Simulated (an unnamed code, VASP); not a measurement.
Two plane-wave programs on CdI

```
Cd I
1.0
     0.00000    3.27491    3.27491
     3.27491    0.00000    3.27491
     3.27491    3.27491    0.00000
Cd I
1 1
Direct
  0.00000 0.00000 0.00000
  0.50000 0.50000 0.50000
```

Alike in both runs: functional PBE; k mesh 16 × 16 × 16; occupations gaussian, width 0.1 eV; no spin polarisation.

The unnamed code relaxed the structure, and its values are those at the end. VASP's run is a single point on that final structure, the one shown.

|  | VASP | unnamed code |
| --- | --- | --- |
| version | VASP 6.6.1 | unnamed code |
| potentials or method | VASP PAW PBE potentials, release 64 (Cd, I) | scalar-relativistic, plane waves, PAW |
| plane-wave cutoff (eV) | 520 | 420 |
| valence electrons in the cell | 19 | 37 |

```tsv
	VASP	unnamed code	unnamed code less VASP
gap on the k mesh at the Fermi level (eV)	none	none	-
pressure (GPa)	0.1	0.0	-0.06
```

A gap of «none» marks a metal or a gap that the smearing closes. VASP's potentials hold 19 valence electrons a cell and the unnamed code's 37, so a difference there can come from the potentials and not from the codes.

Neither program's run includes spin-orbit coupling.

How long it took:

|  | unnamed code | VASP |
| --- | --- | --- |
| wall time | 50 s | not given |
| run on | 1 thread | 1 core |
| processor | Arm Neoverse V2 | Intel Xeon 6975P-C (Granite Rapids) |
| launch command | `dft run input.yaml --threads 1 --pin off --max-ram 2560MiB --backend cpu --events-out ev --progress --plain --runs-dir out` | `mpirun -np 1 vasp_std > vasp.out` |

Each time is that of a single run on a host shared with other jobs, which can slow it. The unnamed code's time covers its whole relaxation, of 4 steps. The unnamed code was a development build.
